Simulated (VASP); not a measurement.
Input of a VASP 6.6.1 run:

The input INCAR:

```
PREC     = Accurate       # precision mode
ENCUT    = 500            # plane-wave cutoff, eV
EDIFF    = 1E-6           # SCF threshold, eV
ISMEAR   = 0              # smearing method
SIGMA    = 0.2            # smearing width, eV
LREAL    = False          # projectors in reciprocal space
LASPH    = True           # aspherical terms in the spheres
NELM     = 120            # most SCF steps
ALGO     = Normal         # electronic algorithm
ISIF     = 2              # what is computed and relaxed
LWAVE    = False          # write WAVECAR
LCHARG   = False          # write CHGCAR
GGA      = PE             # functional
NBANDS   = 26             # bands
GGA_COMPAT= False
```

Contents of KPOINTS:

```
regular mesh
0
Gamma
  5 5 5
```

The input POSCAR:

```
Tl2Zn
1.0
   -2.5545628600      2.5545628600      3.6043434400
    2.5545628600     -2.5545628600      3.6043434400
    2.5545628600      2.5545628600     -3.6043434400
Zn Tl
1 2
Direct
    0.7500000000      0.2500000000      0.5000000000
    0.0000000000      0.0000000000      0.0000000000
    0.2500000000      0.7500000000      0.5000000000
```

Potentials or basis: VASP PAW PBE potentials, release 64 (Zn, Tl_d).

Launch:

```console
$ cat potpaw_PBE.64/Zn/POTCAR potpaw_PBE.64/Tl_d/POTCAR > POTCAR
$ mpirun -np 1 vasp_std > vasp.out
```

Problem. What does it give for the band gap on the k mesh?

Solution. Zero (bands 19 and 20 overlap by 2.94 eV).

Problem. Predict the pressure.

Solution. -0.3 GPa.

Caveat: spin-orbit coupling is left out, which moves the levels of the heavy elements.

Run time: the PBE single point behind this (3 atoms in its input) took 35 s on one MPI rank of Intel Xeon Platinum 8375C (Ice Lake). The host was shared with other jobs, which can slow a run.
